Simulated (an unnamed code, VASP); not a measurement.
**One calculation of I, two programs**

```
CELL_PARAMETERS angstrom
2.45125 1.41523 1.99559
-2.45125 1.41523 1.99559
0.00000 -2.83046 1.99559
ATOMIC_POSITIONS crystal
I 0.50000 0.50000 0.50000
```

Alike in both runs: functional PBE; k mesh 18 × 18 × 18; occupations gaussian, width 0.1 eV; no spin polarisation.

The unnamed code relaxed the structure, and its values are those at the end. VASP's run is a single point on that final structure, the one shown.

|  | VASP | unnamed code |
| --- | --- | --- |
| version | VASP 6.6.1 | unnamed code |
| potentials or method | VASP PAW PBE potentials, release 64 (I) | scalar-relativistic, plane waves, PAW |
| plane-wave cutoff (eV) | 520 | 420 |
| valence electrons in the cell | 7 | 17 |

The unnamed code gave:

```
gap on the k mesh at the Fermi level (eV) : none
pressure (GPa)                            : 0.0
```

Task: What did VASP give for the same quantities?

Result: gap on the k mesh at the Fermi level (eV): none; pressure (GPa): -0.1.

A gap of «none» marks a metal or a gap that the smearing closes. VASP's potentials hold 7 valence electrons a cell and the unnamed code's 17, so a difference there can come from the potentials and not from the codes.

Neither program's run includes spin-orbit coupling.
